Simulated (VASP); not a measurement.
# SnTe3As (Pm-3m) in VASP: further runs, part 2 of 2

VASP 6.6.1.

**3. Relaxation of cell and atoms, PBE**

This run uses another cell than the first one, of 35.52 Å³/atom.

Input file INCAR:

```
  ALGO = Normal
  EDIFF = 1E-7
  EDIFFG = -0.04
  ENCUT = 500
  GGA = PE
  GGA_COMPAT = False
  IBRION = 2
  ISIF = 3
  ISMEAR = 0
  LASPH = True
  LCHARG = False
  LREAL = False
  LWAVE = False
  NELM = 120
  NELMIN = 4
  NSW = 90
  PREC = Accurate
  SIGMA = 0.1
```

Input file KPOINTS:

```
k-points
0
Gamma
  4 4 4
```

Input file POSCAR:

```
SnTe3As
1.0
    5.6210384900      0.0000000000      0.0000000000
    0.0000000000      5.6210384900      0.0000000000
    0.0000000000      0.0000000000      5.6210384900
Sn Te As
1 3 1
Direct
    0.0000000000      0.0000000000      0.0000000000
    0.5000000000      0.0000000000      0.0000000000
    0.0000000000      0.5000000000      0.0000000000
    0.0000000000      0.0000000000      0.5000000000
    0.5000000000      0.5000000000      0.5000000000
```

Potentials or basis: VASP PAW PBE potentials, release 64 (Sn_d, Te, As).

Command:

```sh
$ cat potpaw_PBE.64/Sn_d/POTCAR potpaw_PBE.64/Te/POTCAR potpaw_PBE.64/As/POTCAR > POTCAR
$ mpirun -np 1 vasp_std > vasp.out
```

OUTCAR:

```text
EDIFF = 1E-7
   EDIFFG = -0.04
   ENCUT = 500
   GGA = PE
   IBRION = 2
   ISIF = 3
   ISMEAR = 0
   LASPH = True
   LREAL = False
   NELM = 120
   NELMIN = 4
   NSW = 90
   PREC = Accurate

 ion  position               nearest neighbor table
   1  0.000  0.000  0.000-   2 2.81   3 2.81   4 2.81   4 2.81   3 2.81   2 2.81
   2  0.500  0.000  0.000-   1 2.81   1 2.81
   3  0.000  0.500  0.000-   1 2.81   1 2.81
   4  0.000  0.000  0.500-   1 2.81   1 2.81
   5  0.500  0.500  0.500-

  LATTYP: Found a simple cubic cell.
 ALAT       =     5.6210384900

  Lattice vectors:

 A1 = (   5.6210384900,   0.0000000000,   0.0000000000)
 A2 = (   0.0000000000,   5.6210384900,   0.0000000000)
 A3 = (   0.0000000000,   0.0000000000,   5.6210384900)

Analysis of symmetry for initial positions (statically):
=====================================================================
 Subroutine PRICEL returns:
 Original cell was already a primitive cell.

 Routine SETGRP: Setting up the symmetry group for a
 simple cubic supercell.

[... 208 lines left out ...]
 E-fermi :   3.7321     XC(G=0):  -8.6151

 val. band max:        3.6606585373   @ k =   0.5000   0.2500   0.0000
 cond. band min:       3.7876731982   @ k =   0.5000   0.2500   0.2500
 fundamental gap:      0.1270146609
 Fermi energy:         3.7321017130

 k-point     1 :       0.0000    0.0000    0.0000
  band No.  band energies     occupation
      1     -18.0816      2.00000
      2     -18.0816      2.00000
      3     -18.0005      2.00000
      4     -18.0005      2.00000
      5     -18.0005      2.00000
      6      -8.5551      2.00000
[... 239 lines left out ...]
     21       4.4139      0.00000
     22       5.3066      0.00000

------------------------ aborting loop because EDIFF is reached ----------------------------------------

  FORCE on cell =-STRESS in cart. coord.  units (eV):
  Direction    XX          YY          ZZ          XY          YZ          ZX
  --------------------------------------------------------------------------------------
  -------------------------------------------------------------------------------------
  Total       -0.0866696     -0.0866696     -0.0866696     -0.0000000      0.0000000      0.0000000
  in kB       -0.7628202     -0.7628202     -0.7628202     -0.0000000      0.0000000      0.0000000
  external PRESSURE =      -0.7628202 kB  Pullay stress =       0.0000000 kB

 VOLUME and BASIS-vectors are now :
 -----------------------------------------------------------------------------
  energy-cutoff  :      500.00
  volume of cell :      182.04
      direct lattice vectors                 reciprocal lattice vectors
     5.667415193 -0.000000000 -0.000000000     0.176447281 -0.000000000 -0.000000000
     0.000000000  5.667415193 -0.000000000     0.000000000  0.176447281  0.000000000
     0.000000000 -0.000000000  5.667415193     0.000000000  0.000000000  0.176447281

 POSITION                                       TOTAL-FORCE (eV/Angst)
 -----------------------------------------------------------------------------------
      0.00000      0.00000      0.00000         0.000000      0.000000      0.000000
      2.83371     -0.00000     -0.00000         0.000000     -0.000000      0.000000
      0.00000      2.83371     -0.00000        -0.000000     -0.000000      0.000000
      0.00000     -0.00000      2.83371         0.000000      0.000000      0.000000
      2.83371      2.83371      2.83371         0.000000     -0.000000      0.000000
 -----------------------------------------------------------------------------------
    total drift:                               -0.000000      0.000000     -0.000000

  FREE ENERGIE OF THE ION-ELECTRON SYSTEM (eV)
  ---------------------------------------------------
  free  energy   TOTEN  =       -13.7155539317 eV

  energy  without entropy=      -13.6728673984  energy(sigma->0) =      -13.69421067

 reached required accuracy - stopping structural energy minimisation
```

OSZICAR:

```text
N       E                     dE             d eps       ncg     rms          rms(c)
DAV:   1     0.257431918906E+03    0.25743E+03   -0.14813E+04   440   0.149E+03
DAV:   2     0.181129237191E+02   -0.23932E+03   -0.23532E+03   446   0.322E+02
DAV:   3    -0.125716560558E+02   -0.30685E+02   -0.29967E+02   568   0.119E+02
[... 19 lines left out ...]
DAV:   7    -0.137155575596E+02    0.13364E-03   -0.12054E-04   644   0.875E-02    0.283E-02
DAV:   8    -0.137155540579E+02    0.35017E-05   -0.11282E-05   514   0.386E-02    0.134E-02
DAV:   9    -0.137155534202E+02    0.63765E-06   -0.27553E-06   504   0.933E-03    0.427E-03
DAV:  10    -0.137155539414E+02   -0.52118E-06   -0.50834E-07   416   0.574E-03    0.448E-03
DAV:  11    -0.137155539317E+02    0.97461E-08   -0.40233E-08   232   0.244E-03
   2 F= -.13715554E+02 E0= -.13694211E+02  d E =-.931337E-02
```

It took 4.2 min on 1 thread of Intel Xeon 8259CL, shared host; peak memory 0.25 GiB.

Results:

* Free energy: -13.7156 eV
* Relaxed volume: 36.41 Å³/atom
* Relaxed cell: a = 5.667 Å, b = 5.667 Å, c = 5.667 Å, α = 90.00°, β = 90.00°, γ = 90.00°
* Space group after relaxing (to 0.1 Å): Pm-3m (No. 221)
* Energy gained by relaxing: 1.9 meV/atom
* Ionic steps: 2
* Pressure after relaxing: -0.1 GPa
* Band gap on the k mesh: zero (an odd number of electrons rules out a gap without spin polarisation)

Step by step:
| step | energy change (eV) | largest force (eV/Å) | pressure (GPa) | volume (Å³) |
| --- | --- | --- | --- | --- |
| 1 | 0.0000 | 0.0000 | 0.77 | 177.60 |
| 2 | -0.0093 | 0.0000 | -0.08 | 182.04 |

Final structure:
```xyz
5
Lattice="5.6674 0.0000 0.0000 0.0000 5.6674 0.0000 0.0000 0.0000 5.6674" Properties=species:S:1:pos:R:3 pbc="T T T"
Sn    0.0000    0.0000    0.0000
Te    2.8337    0.0000    0.0000
Te    0.0000    2.8337    0.0000
Te    0.0000    0.0000    2.8337
As    2.8337    2.8337    2.8337
```

Levels at points of the mesh, in eV from the Fermi level:
| k point | band 16 | band 17 | band 18 | band 19 | band 20 | band 21 | band 22 |
| --- | --- | --- | --- | --- | --- | --- | --- |
| (0.00, 0.00, 0.00) | -1.29 | -0.62 | -0.62 | -0.62 | 0.96 | 0.96 | 0.96 |
| (0.50, 0.00, 0.00) | -1.01 | -0.68 | -0.52 | -0.52 | 0.33 | 0.33 | 1.01 |
| (0.50, 0.50, 0.00) | -1.28 | -0.70 | -0.59 | 0.31 | 0.31 | 0.59 | 2.00 |
| (0.50, 0.50, 0.50) | 0.62 | 0.62 | 0.62 | 0.68 | 0.68 | 0.68 | 1.57 |

Caveat: spin-orbit coupling is left out, which moves the levels of the heavy elements; an odd number of electrons without spin polarisation forces a metal; a magnetic or distorted state may lie lower.

**4. Single point, PBE**

This run uses another cell than the first one, of 36.02 Å³/atom.

Input file INCAR:

```
SYSTEM = SnTe3As
PREC = Accurate
ENCUT = 500
EDIFF = 1E-6
ISMEAR = 0
SIGMA = 0.1
LREAL = .FALSE.
LASPH = .TRUE.
NELM = 120
ALGO = Normal
ISIF = 2
LWAVE = .FALSE.
LCHARG = .FALSE.
GGA = PE
NBANDS = 26
GGA_COMPAT = .FALSE.
```

Input file KPOINTS:

```
Automatic mesh
0
G
  8 8 8
  0 0 0
```

Changes to POSCAR since step 3:

```diff
@@ -2,5 +2,5 @@
 1.0
-    5.6210384900      0.0000000000      0.0000000000
-    0.0000000000      5.6210384900      0.0000000000
-    0.0000000000      0.0000000000      5.6210384900
+    5.6471216759      0.0000000000      0.0000000000
+    0.0000000000      5.6471216759      0.0000000000
+    0.0000000000      0.0000000000      5.6471216759
 Sn Te As
```

Command:

```sh
$ cat potpaw_PBE.64/Sn_d/POTCAR potpaw_PBE.64/Te/POTCAR potpaw_PBE.64/As/POTCAR > POTCAR
$ mpirun -np 1 vasp_std > vasp.out
```

Wall time 6.3 min (1 thread of Intel Xeon 8259CL, shared host); peak memory 0.33 GiB.

The run converged. Its results:

- Free energy: -13.8544 eV
- Pressure: -0.1 GPa
- Band gap on the k mesh: zero (an odd number of electrons rules out a gap without spin polarisation)

Levels at points of the mesh, in eV from the Fermi level:
| k point | band 16 | band 17 | band 18 | band 19 | band 20 | band 21 | band 22 | band 23 |
| --- | --- | --- | --- | --- | --- | --- | --- | --- |
| (0.00, 0.00, 0.00) | -1.29 | -0.64 | -0.64 | -0.64 | 1.00 | 1.00 | 1.00 | 4.44 |
| (0.50, 0.00, 0.00) | -1.05 | -0.65 | -0.54 | -0.54 | 0.36 | 0.36 | 1.06 | 2.57 |
| (0.50, 0.50, 0.00) | -1.32 | -0.69 | -0.56 | 0.35 | 0.35 | 0.58 | 2.06 | 2.43 |
| (0.50, 0.50, 0.50) | 0.62 | 0.62 | 0.62 | 0.73 | 0.73 | 0.73 | 1.62 | 1.62 |

Caveat: spin-orbit coupling is left out, which moves the levels of the heavy elements; an odd number of electrons without spin polarisation forces a metal; a magnetic or distorted state may lie lower.

**5. Relaxation of cell and atoms, PBE**

Input file INCAR:

```
SYSTEM = SnTe3As
PREC     = Accurate       ! precision mode
ENCUT    = 500            ! plane-wave cutoff, eV
EDIFF    = 1E-7           ! SCF threshold, eV
ISMEAR   = 0              ! smearing method
SIGMA    = 0.1            ! smearing width, eV
LREAL    = .False.        ! projectors in reciprocal space
LASPH    = .True.         ! aspherical terms in the spheres
NELM     = 120            ! most SCF steps
ALGO     = Normal         ! electronic algorithm
ISIF     = 3              ! what is computed and relaxed
LWAVE    = .False.        ! write WAVECAR
LCHARG   = .False.        ! write CHGCAR
GGA      = PE             ! functional
IBRION   = 2              ! ionic algorithm
NSW      = 100            ! ionic steps
EDIFFG   = -0.01          ! ionic threshold
GGA_COMPAT= .False.      
NELMIN   = 4
```

Input file KPOINTS:

```
regular mesh
0
Gamma
  8 8 8
  0 0 0
```

Changes to POSCAR since step 4:

```diff
@@ -2,5 +2,5 @@
 1.0
-    5.6471216759      0.0000000000      0.0000000000
-    0.0000000000      5.6471216759      0.0000000000
-    0.0000000000      0.0000000000      5.6471216759
+    5.6590720923      0.0000000000      0.0000000000
+    0.0000000000      5.6590720923      0.0000000000
+    0.0000000000      0.0000000000      5.6590720923
 Sn Te As
```

Command:

```sh
$ cat potpaw_PBE.64/Sn_d/POTCAR potpaw_PBE.64/Te/POTCAR potpaw_PBE.64/As/POTCAR > POTCAR
$ mpirun -np 1 vasp_std > vasp.out
```

Run time: 9.9 min. Hardware: 1 thread of Intel Xeon 8259CL, shared host; peak memory 0.33 GiB.

It converged, with:

* Free energy: -13.8545 eV
* Relaxed volume: 35.93 Å³/atom
* Relaxed cell: a = 5.642 Å, b = 5.642 Å, c = 5.642 Å, α = 90.00°, β = 90.00°, γ = 90.00°
* Space group after relaxing (to 0.1 Å): Pm-3m (No. 221)
* Energy gained by relaxing: 0.2 meV/atom
* Ionic steps: 2
* Pressure after relaxing: 0.0 GPa
* Band gap on the k mesh: zero (an odd number of electrons rules out a gap without spin polarisation)

Step by step:
| step | energy change (eV) | largest force (eV/Å) | pressure (GPa) | volume (Å³) |
| --- | --- | --- | --- | --- |
| 1 | 0.0000 | 0.0000 | -0.27 | 181.23 |
| 2 | -0.0012 | 0.0000 | 0.02 | 179.64 |

Final structure:
```
Sn Te As
1.0
     5.64249    0.00000    0.00000
     0.00000    5.64249    0.00000
     0.00000    0.00000    5.64249
Sn Te As
1 3 1
Direct
  0.00000 0.00000 0.00000
  0.50000 0.00000 0.00000
  0.00000 0.50000 0.00000
  0.00000 0.00000 0.50000
  0.50000 0.50000 0.50000
```

Levels at points of the mesh, in eV from the Fermi level:
```csv
k point,band 15,band 16,band 17,band 18,band 19,band 20,band 21,band 22
"(0.00, 0.00, 0.00)",-1.30,-1.30,-0.65,-0.65,-0.65,1.00,1.00,1.00
"(0.50, 0.00, 0.00)",-1.67,-1.05,-0.65,-0.54,-0.54,0.36,0.36,1.07
"(0.50, 0.50, 0.00)",-1.32,-1.32,-0.69,-0.56,0.35,0.35,0.58,2.07
"(0.50, 0.50, 0.50)",-0.67,0.62,0.62,0.62,0.74,0.74,0.74,1.62
```

Caveat: spin-orbit coupling is left out, which moves the levels of the heavy elements; an odd number of electrons without spin polarisation forces a metal; a magnetic or distorted state may lie lower.

**6. Overview**

```csv
task,cell,k mesh,gap on the mesh (eV),pressure (GPa),relaxed volume (Å³/atom)
single point,"a = 5.659 Å, 5 atoms",4 × 4 × 4,none,0.1,-
relaxation of cell and atoms,"relaxed from a = 5.621 Å, 5 atoms",4 × 4 × 4,none,-0.1,36.41
single point,"a = 5.647 Å, 5 atoms",8 × 8 × 8,none,-0.1,-
relaxation of cell and atoms,"relaxed from a = 5.659 Å, 5 atoms",8 × 8 × 8,none,0.0,35.93
```

Alike in all rows: level PBE; potentials or basis VASP PAW PBE potentials, release 64 (Sn_d, Te, As); no spin polarisation; cutoff (eV) 500; smearing gaussian 0.1 eV.

Caveats: spin-orbit coupling is left out, which moves the levels of the heavy elements; an odd number of electrons without spin polarisation forces a metal; a magnetic or distorted state may lie lower.

Total energies depend on the potentials used, so only differences within one code and one set of settings carry meaning.

The gap in the log of VASP goes by the Fermi energy; the results here count the filled bands.